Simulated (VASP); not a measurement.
A run of VASP 6.6.1 is set up as follows.

INCAR

```
SYSTEM = ZnS
ALGO = Normal
EDIFF = 1E-7
EDIFFG = -0.03
ENCUT = 450
GGA = PS
GGA_COMPAT = .FALSE.
IBRION = 2
ISIF = 2
ISMEAR = -1
ISYM = -1
KPAR = 1
LASPH = .TRUE.
LCHARG = .FALSE.
LREAL = Auto
LWAVE = .FALSE.
NELM = 120
NELMIN = 4
NSW = 100
PREC = Accurate
SIGMA = 0.05
```

KPOINTS

```
explicit points
1
Reciprocal
  0.25000000   0.25000000   0.25000000 1
```

File POSCAR:

```
ZnS
1.0
   10.7125360000      0.0000000000      0.0000000000
    0.0000000000     10.7125360000      0.0000000000
    0.0000000000      0.0000000000     10.7125360000
Zn S
31 31
Direct
    0.0012300000      0.0018970000      0.9981720000
    0.0022620000      0.0023810000      0.5010990000
    0.9979500000      0.5030210000      0.9997520000
    0.9994050000      0.5007600000      0.4995370000
    0.5029830000      0.9970460000      0.9978230000
    0.4982450000      0.9975370000      0.5013810000
    0.4997980000      0.5003800000      0.0024610000
    0.2503070000      0.2533000000      0.0008110000
    0.2546630000      0.2480630000      0.5019190000
    0.2494830000      0.7517100000      0.9981620000
    0.2491300000      0.7501590000      0.5005370000
    0.7508410000      0.2465960000      0.9958680000
    0.7470850000      0.2463480000      0.5002270000
    0.7488140000      0.7500670000      0.0010340000
    0.7490180000      0.7488000000      0.4986390000
    0.2488240000      0.9996410000      0.2469470000
    0.2522660000      0.9981320000      0.7530830000
    0.2491740000      0.5010300000      0.2484820000
    0.2504940000      0.4980870000      0.7522310000
    0.7494780000      0.9967100000      0.2480780000
    0.7495890000      0.0001920000      0.7487920000
    0.7489960000      0.5003320000      0.2471350000
    0.7493770000      0.5021270000      0.7505830000
    0.0028340000      0.2501380000      0.2484600000
    0.0005500000      0.2506500000      0.7510610000
    0.0000440000      0.7492600000      0.2510860000
    0.9989670000      0.7517210000      0.7498540000
    0.4964630000      0.2487280000      0.2489140000
    0.5009890000      0.2488880000      0.7479040000
    0.4992170000      0.7507360000      0.2486950000
    0.4978150000      0.7480500000      0.7500880000
    0.1265530000      0.1264620000      0.1248460000
    0.1253470000      0.6259920000      0.1261340000
    0.1257830000      0.6220860000      0.6235070000
    0.6251520000      0.1287960000      0.1241190000
    0.6238480000      0.1236890000      0.6247170000
    0.6252360000      0.6258830000      0.1251820000
    0.6251950000      0.6232200000      0.6253680000
    0.3738800000      0.3768970000      0.1284310000
    0.3769450000      0.3724940000      0.6266080000
    0.3782890000      0.8775280000      0.1279040000
    0.3740400000      0.8756620000      0.6211200000
    0.8752050000      0.3764740000      0.1242320000
    0.8759330000      0.3792060000      0.6252920000
    0.8744480000      0.8763320000      0.1217160000
    0.8765620000      0.8717870000      0.6255860000
    0.3750610000      0.1261070000      0.3715630000
    0.3742380000      0.1237390000      0.8767880000
    0.3779120000      0.6256420000      0.3768680000
    0.3745050000      0.6272570000      0.8755370000
    0.8760100000      0.1281060000      0.3767510000
    0.8736480000      0.1299440000      0.8759390000
    0.8757730000      0.6276240000      0.3777510000
    0.8732920000      0.6259500000      0.8734940000
    0.1245450000      0.3758170000      0.3736310000
    0.1246410000      0.3745510000      0.8744750000
    0.1233800000      0.8736650000      0.3793260000
    0.1262960000      0.8751460000      0.8763130000
    0.6244590000      0.3791130000      0.3788730000
    0.6226720000      0.3721890000      0.8766840000
    0.6286970000      0.8710120000      0.3761730000
    0.6285250000      0.8740080000      0.8765230000
```

Potentials or basis: VASP PAW PBE potentials, release 64 (Zn, S).

Launch:

```sh
$ cat potpaw_PBE.64/Zn/POTCAR potpaw_PBE.64/S/POTCAR > POTCAR
$ mpirun -np 8 vasp_std > vasp.out
```

**Question.** What does it give for the band gap on the k mesh?

**Answer.** 2.55 eV.

**Question.** Estimate the energy gained by relaxing.

**Answer.** 37.9 meV/atom.

Stress tensor (GPa, compression positive):
```
 0.36 -0.30 -0.26
-0.30  0.37 -0.26
-0.26 -0.26  0.51
```

Caveat: the PAW data sets were made with another functional, which shifts forces and pressure a little.

The PBEsol relaxation behind this (62 atoms in its input) needed 51 min of wall time on 8 MPI ranks of Intel Xeon Platinum 8488C (Sapphire Rapids). The host was shared, so the time is rough.
